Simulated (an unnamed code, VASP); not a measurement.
# Two plane-wave programs on Ge2Sb2O

Contents of INCAR:

```
SYSTEM = Ge2Sb2O
PREC = Accurate
ENCUT = 520
EDIFF = 1E-6
ISMEAR = 0
SIGMA = 0.1
LREAL = .FALSE.
LASPH = .TRUE.
NELM = 80
ALGO = Normal
ISIF = 2
LWAVE = .FALSE.
LCHARG = .FALSE.
GGA = PE
NBANDS = 30
```

Contents of KPOINTS:

```
regular mesh
0
G
  6 6 6
  0 0 0
```

The input POSCAR:

```
Ge2Sb2O
1.0
   -2.2289974200      2.2289974200      5.1723809300
    2.2289974200     -2.2289974200      5.1723809300
    2.2289974200      2.2289974200     -5.1723809300
Ge Sb O
2 2 1
Direct
    0.7500000000      0.2500000000      0.5000000000
    0.2500000000      0.7500000000      0.5000000000
    0.6184212000      0.6184212000      0.0000000000
    0.3815788000      0.3815788000      0.0000000000
    0.0000000000      0.0000000000      0.0000000000
```

Input for the unnamed code:

```yaml
crystal:
  lattice:
    - [-2.22899742, 2.22899742, 5.17238093]
    - [2.22899742, -2.22899742, 5.17238093]
    - [2.22899742, 2.22899742, -5.17238093]
  atoms:
    - { symbol: Ge, position: [0.75, 0.25, 0.5] }
    - { symbol: Ge, position: [0.25, 0.75, 0.5] }
    - { symbol: Sb, position: [0.6184212, 0.6184212, 0.0] }
    - { symbol: Sb, position: [0.3815788, 0.3815788, 0.0] }
    - { symbol: O, position: [0.0, 0.0, 0.0] }
basis:
  ecutwfc: 420
kpoints:
  mp_grid: { grid: [6, 6, 6] }
hamiltonian:
  xc: pbe
scf:
  occupations: { method: gaussian, width: 0.1 }
  lower_state_search: "off"
output:
  forces: true
  stress: true
  eigenvalues: true
```

Change from the starting cell: species swapped into the EuGe2Au2 type (I4/mmm, No. 139).

Alike in both runs: task single point; functional PBE; k mesh 6 × 6 × 6; occupations gaussian, width 0.1 eV; no spin polarisation.

|  | VASP | unnamed code |
| --- | --- | --- |
| version | VASP 6.6.1 | unnamed code |
| potentials or method | VASP PAW PBE potentials, release 64 (Ge_d, Sb, O) | scalar-relativistic, plane waves, PAW |
| plane-wave cutoff (eV) | 520 | 420 |
| valence electrons in the cell | 44 | 64 |

VASP gave:

- gap on the k mesh at the Fermi level (eV): none
- pressure (GPa): 16.5
- traceless stress, the component that is largest in VASP (GPa): 6.67
- rms of the force components (eV/Å): 1.115

Q: Estimate the unnamed code's values.

A: gap on the k mesh at the Fermi level (eV): none; pressure (GPa): 16.3; traceless stress, the component that is largest in VASP (GPa): 6.36; rms of the force components (eV/Å): 1.079.

Atom by atom the forces differ by 0.035 eV/Å (rms over components). A gap of «none» marks a metal or a gap that the smearing closes. With one functional, cell and mesh, what is left measures potentials, basis and numerics. VASP's potentials hold 44 valence electrons a cell and the unnamed code's 64, so a difference there can come from the potentials and not from the codes.

Neither program's run includes spin-orbit coupling.

How long it took:

|  | unnamed code | VASP |
| --- | --- | --- |
| wall time | 7 s | not given |
| run on | 1 thread | 1 core |
| processor | Intel Xeon Platinum 8259CL (Skylake/Cascade Lake) | virtual AMD Turin |
| launch command | `dft run input.yaml --threads 1 --pin off --max-ram 2560MiB --backend cpu --events-out ev --progress --plain --runs-dir out` | `mpirun -np 1 vasp_std > vasp.out` |

Each time is that of a single run on a host shared with other jobs, which can slow it. A time includes anything else that the run computed. The unnamed code was a development build. These times show the scale of the cost.
